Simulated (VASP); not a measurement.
# Ti2O (P-3m1) in VASP: a series of runs

Runs on Ti2O. Level: LDA. Tasks: relaxation of cell and atoms, relaxation of shape and atoms at fixed volume.

Everything below comes from runs of VASP 6.6.1. Logs are shortened: lines on timing, memory, paths and dates and some standing lists are left out, and cuts for length are marked.

### 1 The cell of the first run

It takes space group P-3m1 (No. 164, trigonal). The conventional cell has a = 2.931 Å, b = 2.931 Å, c = 4.671 Å, α = 90.00°, β = 90.00°, γ = 120.00°. Ti (site symmetry 3m) has 3 O at 2.08 Å and 12 Ti at 2.81 to 2.96 Å within 3.0 Å. Within 2.8 Å of O (site symmetry -3m) lie 6 Ti at 2.08 Å.

### 2 Relaxation of cell and atoms, LDA, target pressure 2 GPa, at which the enthalpy is minimised

INCAR

```
SYSTEM = Ti2O
ALGO = Normal
EDIFF = 1E-7
EDIFFG = -0.001
ENCUT = 600
GGA_COMPAT = .False.
IBRION = 2
ISIF = 3
ISMEAR = -1
LASPH = .True.
LCHARG = .False.
LREAL = .False.
LWAVE = .False.
NELM = 120
NELMIN = 4
NSW = 80
PREC = Accurate
PSTRESS = 20.0
SIGMA = 0.15
```

KPOINTS

```
k-points
0
Gamma
  18 18 10
  0 0 0
```

POSCAR

```
Ti2O
1.0
    2.9305479371      0.0000000000      0.0000000000
   -1.4652739686      2.5379289606      0.0000000000
    0.0000000000      0.0000000000      4.6710209581
Ti O
2 1
Direct
    0.6666666667      0.3333333333      0.2602113922
    0.3333333333      0.6666666667      0.7397886078
    0.0000000000      0.0000000000      0.0000000000
```

Potentials or basis: VASP PAW LDA potentials, release 64 (Ti_sv, O).

Started as:

```bash
$ cat potpaw_LDA.64/Ti_sv/POTCAR potpaw_LDA.64/O/POTCAR > POTCAR
$ mpirun -np 1 vasp_std > vasp.out
```

OUTCAR:

```text
SYSTEM = Ti2O
   EDIFF = 1E-7
   EDIFFG = -0.001
   ENCUT = 600
   IBRION = 2
   ISIF = 3
   ISMEAR = -1
   LASPH = .True.
   LREAL = .False.
   NELM = 120
   NELMIN = 4
   NSW = 80
   PREC = Accurate
   PSTRESS = 20.0

 ion  position               nearest neighbor table
   1  0.667  0.333  0.260-   3 2.08   3 2.08   3 2.08   2 2.81   2 2.81   2 2.81
   2  0.333  0.667  0.740-   3 2.08   3 2.08   3 2.08   1 2.81   1 2.81   1 2.81
   3  0.000  0.000  0.000-   1 2.08   2 2.08   1 2.08   2 2.08   1 2.08   2 2.08

  LATTYP: Found a hexagonal cell.
 ALAT       =     2.9305479371
 C/A-ratio  =     1.5939070298

  Lattice vectors:

 A1 = (   2.9305479371,   0.0000000000,   0.0000000000)
 A2 = (  -1.4652739686,   2.5379289606,   0.0000000000)
 A3 = (   0.0000000000,   0.0000000000,   4.6710209581)

Analysis of symmetry for initial positions (statically):
=====================================================================
 Subroutine PRICEL returns:
 Original cell was already a primitive cell.

 Routine SETGRP: Setting up the symmetry group for a
 hexagonal supercell.

 Subroutine GETGRP returns: Found 12 space group operations
 (whereof 12 operations were pure point group operations)
 out of a pool of 24 trial point group operations.

The static configuration has the point symmetry D_3d.

Analysis of symmetry for dynamics (positions and initial velocities):
=====================================================================
 Subroutine PRICEL returns:
 Original cell was already a primitive cell.

 Routine SETGRP: Setting up the symmetry group for a
 hexagonal supercell.

 Subroutine GETGRP returns: Found 12 space group operations
 (whereof 12 operations were pure point group operations)
 out of a pool of 24 trial point group operations.

The dynamic configuration has the point symmetry D_3d.

 Subroutine INISYM returns: Found 12 space group operations
 (whereof 12 operations are pure point group operations),
 and found     1 'primitive' translations

----------------------------------------------------------------------------------------

                                     Primitive cell

  volume of cell :      34.7408

  direct lattice vectors                    reciprocal lattice vectors
     2.930547937  0.000000000  0.000000000     0.341233115  0.197011031  0.000000000
    -1.465273969  2.537928961  0.000000000     0.000000000  0.394022061  0.000000000
[... 97 lines left out ...]
   PSTRESS=   20.0 pullay stress
   NELECT =      30.0000    total number of electrons
   NUPDOWN=      -1.0000    fix difference up-down
   EMIN   =  10.00;   EMAX   =-10.00  energy-range for DOS
   EFERMI =   0.00;   METHOD = LEGACY
   ISMEAR =    -1;   SIGMA  =   0.15  broadening in eV -4-tet -1-fermi 0-gaus
   EFERMI_NEDOS =   21; number of points for ismear=-14 and -15
   IALGO  =     38    algorithm
   IMIX   =      4    mixing-type and parameters
     AMIX     =   0.40;   BMIX     =  1.00
     AMIX_MAG =   1.60;   BMIX_MAG =  1.00
  volume/ion in A,a.u.               =      11.58        78.15
  Fermi-wavevector in a.u.,A,eV,Ry     =   1.558961  2.946009 33.067041  2.430359
  Thomas-Fermi vector in A             =   2.662389
   LORBIT       =      0    0 simple, 1 ext, 2 COOP (PROOUT), +10 PAW based schemes
   GGA     = CA    functional components
   LHFCALC =     F    Hartree Fock is set to
   AEXX    =    0.0000 exact exchange contribution
   IVDW    =     0    specifies the selected vdW correction
   LEPSILON=     F    determine dielectric tensor
   LRPA    =     F    only Hartree local field effects (RPA)
 conjugate gradient relaxation of ions
 non-spin polarized calculation
  energy-cutoff  :      600.00
  volume of cell :       34.74
 maximum number of plane-waves:      1194
   NGX = 11   NGY = 11   NGZ = 19

--------------------------------------- Ionic step        1  -------------------------------------------

 number of electron      29.9999994 magnetization

 Free energy of the ion-electron system (eV)
  ---------------------------------------------------
  ext. energy  EPLUGINS =         0.00000000
  ---------------------------------------------------
  free energy    TOTEN  =       -28.79064597 eV

  energy without entropy =      -28.68814883  energy(sigma->0) =      -28.73939740

------------------------ aborting loop because EDIFF is reached ----------------------------------------

  FORCE on cell =-STRESS in cart. coord.  units (eV):
  Direction    XX          YY          ZZ          XY          YZ          ZX
  --------------------------------------------------------------------------------------
  -------------------------------------------------------------------------------------
  Total        0.1395674      0.1395674      0.1324081     -0.0000000      0.0000000      0.0000000
  in kB        6.4365690      6.4365690      6.1063968     -0.0000000      0.0000000      0.0000000
  external PRESSURE =     -13.6734884 kB  Pullay stress =      20.0000000 kB
[... 100 lines left out ...]
  energy  without entropy=      -28.6872226072  energy(sigma->0) =      -28.73800376

  enthalpy is  TOTEN    =       -28.3580629374 eV   P V=        0.4307219681

[... ionic steps 4 to 10 ...]

--------------------------------------- Ionic step       11  -------------------------------------------

 number of electron      29.9999990 magnetization

------------------------ aborting loop because EDIFF is reached ----------------------------------------
[... 73 lines left out ...]
--------------------------------------- Ionic step       13  -------------------------------------------

 number of electron      29.9999990 magnetization

 Free energy of the ion-electron system (eV)
  ---------------------------------------------------
  ext. energy  EPLUGINS =         0.00000000
  ---------------------------------------------------
  free energy    TOTEN  =       -28.78896907 eV

  energy without entropy =      -28.68796241  energy(sigma->0) =      -28.73846574

 E-fermi :  10.2860     XC(G=0): -12.9281

 val. band max:       10.2854918207   @ k =   0.4444   0.0000   0.4000
 cond. band min:      10.2941766222   @ k =   0.4444   0.1111   0.4000
 fundamental gap:      0.0086848015
 Fermi energy:        10.2859835624

 k-point     1 :       0.0000    0.0000    0.0000
  band No.  band energies     occupation
      1     -46.1349      2.00000
      2     -45.9701      2.00000
      3     -23.2790      2.00000
      4     -22.4848      2.00000
      5     -22.4848      2.00000
      6     -22.3851      2.00000
[... 505 lines left out ...]
      6     -22.6995      2.00000
[... 11 lines left out ...]
     18      12.9046      0.00000
     19      13.1719      0.00000

 [... further k-points ...]
[... 5 lines left out ...]
  --------------------------------------------------------------------------------------
  -------------------------------------------------------------------------------------
  Total        0.4293396      0.4293396      0.4278431     -0.0000000      0.0000000      0.0000000
  in kB       19.9407347     19.9407347     19.8712298     -0.0000000      0.0000000      0.0000000
  external PRESSURE =      -0.0824336 kB  Pullay stress =      20.0000000 kB
[... 22 lines left out ...]
  energy  without entropy=      -28.6879624055  energy(sigma->0) =      -28.73846574

  enthalpy is  TOTEN    =       -28.3583534369 eV   P V=        0.4306156342

 reached required accuracy - stopping structural energy minimisation
```

OSZICAR:

```text
N       E                     dE             d eps       ncg     rms          rms(c)
DAV:   1     0.358218870874E+03    0.35822E+03   -0.17308E+04 12540   0.218E+03
DAV:   2     0.159262794551E+02   -0.34229E+03   -0.33393E+03 12651   0.561E+02
DAV:   3    -0.297150538631E+02   -0.45641E+02   -0.44643E+02 20609   0.172E+02
[... 107 lines left out ...]
DAV:   3    -0.287889686836E+02    0.10598E-05   -0.13979E-05 18042   0.286E-02    0.333E-03
DAV:   4    -0.287889688072E+02   -0.12368E-06   -0.16809E-06 15239   0.107E-02    0.156E-03
DAV:   5    -0.287889689158E+02   -0.10856E-06   -0.14364E-07  8431   0.330E-03    0.973E-04
DAV:   6    -0.287889690588E+02   -0.14301E-06   -0.53404E-07 14359   0.437E-03    0.123E-03
DAV:   7    -0.287889690711E+02   -0.12321E-07   -0.19082E-08  6363   0.145E-03
  13 F= -.28358353E+02 E0= -.28307850E+02  d E =-.103057E-05
```

CONTCAR:

```text
Ti2O
   1.00000000000000
     2.9217676095383491   -0.0000000000013568    0.0000000000000000
    -1.4608838048201997    2.5303249738815263    0.0000000000000000
     0.0000000000000000    0.0000000000000000    4.6660394695299336
  Ti              O
     2     1
Direct
     0.6666666667000030    0.3333333332999970    0.2614650270729409
     0.3333333332999970    0.6666666667000030    0.7385349729270592
     0.0000000000000000    0.0000000000000000    0.0000000000000000

  0.00000000E+00  0.00000000E+00  0.00000000E+00
  0.00000000E+00  0.00000000E+00  0.00000000E+00
  0.00000000E+00  0.00000000E+00  0.00000000E+00
```

It took 29 min on 1 thread of Oxide Virtual Turin-like, shared host; peak memory 0.32 GiB.

What came out:

```
Free energy                                                : -28.7890 eV
Relaxed volume                                             : 11.50 Å³/atom
Relaxed cell                                               : a = 2.922 Å, b = 2.922 Å, c = 4.666 Å, α = 90.00°, β = 90.00°, γ = 120.00°
Space group after relaxing (to 0.1 Å)                      : P-3m1 (No. 164)
Energy change on relaxing (the run minimises the enthalpy) : +0.6 meV/atom
Ionic steps                                                : 13
Pressure after relaxing                                    : 2.0 GPa
Band gap on the k mesh                                     : zero (bands 15 and 16 overlap by 0.82 eV)
```

The path:
| step | energy change (eV) | largest force (eV/Å) | pressure (GPa) | volume (Å³) |
| --- | --- | --- | --- | --- |
| 1 | 0.0000 | 0.0580 | 0.63 | 34.74 |
| 2 | 0.0064 | 0.0669 | 3.76 | 34.25 |
| 3 | 0.0019 | 0.0624 | 2.10 | 34.50 |
| 4 | 0.0017 | 0.0152 | 2.01 | 34.50 |
| 5 | 0.0017 | 0.0021 | 1.97 | 34.50 |
| 6 | 0.0017 | 0.0003 | 2.01 | 34.49 |
| 7 | 0.0018 | 0.0010 | 2.02 | 34.49 |
| 8 | 0.0018 | 0.0007 | 2.04 | 34.49 |
| 9 | 0.0018 | 0.0004 | 2.04 | 34.49 |
| 10 | 0.0018 | 0.0005 | 2.04 | 34.49 |
| 11 | 0.0018 | 0.0006 | 2.04 | 34.49 |
| 12 | 0.0016 | 0.0010 | 1.95 | 34.50 |
| 13 | 0.0017 | 0.0004 | 1.99 | 34.50 |

Final structure:
```
CELL_PARAMETERS angstrom
2.92177 0.00000 0.00000
-1.46088 2.53032 0.00000
0.00000 0.00000 4.66604
ATOMIC_POSITIONS crystal
Ti 0.66667 0.33333 0.26147
Ti 0.33333 0.66667 0.73853
O 0.00000 0.00000 0.00000
```

Caveat: the cell is relaxed towards a set pressure, so the run minimises the enthalpy, not the energy. Zero-point motion and thermal expansion aren't in these numbers.

### 3 Relaxation of shape and atoms at fixed volume, LDA (11.81 Å³/atom)

This run uses another cell than the first one, of 11.81 Å³/atom.

INCAR

```
PREC = Accurate
ENCUT = 600
EDIFF = 1E-7
ISMEAR = -1
SIGMA = 0.15
LREAL = False
LASPH = True
NELM = 120
ALGO = Normal
ISIF = 4
LWAVE = False
LCHARG = False
GGA = CA
IBRION = 2
NSW = 80
EDIFFG = -0.001
GGA_COMPAT = False
NELMIN = 4
```

KPOINTS

```
Automatic mesh
0
Gamma
  18 18 10
```

POSCAR

```
Ti2O
1.0
    2.9499561050      0.0000000000      0.0000000000
   -1.4749780525      2.5547369269      0.0000000000
    0.0000000000      0.0000000000      4.7019557733
Ti O
2 1
Direct
    0.6666666667      0.3333333333      0.2602113922
    0.3333333333      0.6666666667      0.7397886078
    0.0000000000      0.0000000000      0.0000000000
```

Potentials or basis: VASP PAW LDA potentials, release 64 (Ti_sv, O).

Started as:

```bash
$ cat potpaw_LDA.64/Ti_sv/POTCAR potpaw_LDA.64/O/POTCAR > POTCAR
$ mpirun -np 1 vasp_std > vasp.out
```

It took 11 min on 1 thread of Oxide Virtual Turin-like, shared host; peak memory 0.31 GiB.

It converged, with:

```yaml
Free_energy: -28.7854 eV
Energy_gained_by_relaxing: 0.0 meV/atom
Ionic_steps: 5
Pressure_after_relaxing: -3.5 GPa
Band_gap_on_the_k_mesh: zero (bands 15 and 16 overlap by 0.81 eV)
```

Final structure:
```cif
data_structure
_symmetry_space_group_name_H-M 'P 1'
_symmetry_Int_Tables_number 1
_cell_length_a 2.9504
_cell_length_b 2.9504
_cell_length_c 4.7006
_cell_angle_alpha 90.000
_cell_angle_beta 90.000
_cell_angle_gamma 120.000
_cell_volume 35.44
loop_
_atom_site_label
_atom_site_type_symbol
_atom_site_fract_x
_atom_site_fract_y
_atom_site_fract_z
_atom_site_occupancy
Ti1 Ti 0.66667 0.33333 0.25994 1
Ti2 Ti 0.33333 0.66667 0.74006 1
O1 O 0.00000 0.00000 0.00000 1
```

Levels at points of the mesh, in eV from the Fermi level:
```csv
k point,band 12,band 13,band 14,band 15,band 16,band 17,band 18,band 19
"(0.00, 0.00, 0.00)",-6.49,-3.50,0.08,0.20,0.57,0.57,0.98,0.98
"(0.50, 0.00, 0.00)",-6.85,-2.69,-1.24,-0.46,1.37,1.79,2.91,2.92
"(0.00, 0.00, 0.50)",-6.55,-1.67,-1.46,0.05,0.05,1.31,2.06,2.06
"(0.50, 0.00, 0.50)",-6.78,-1.70,-1.16,-0.58,-0.05,1.14,2.64,2.85
```
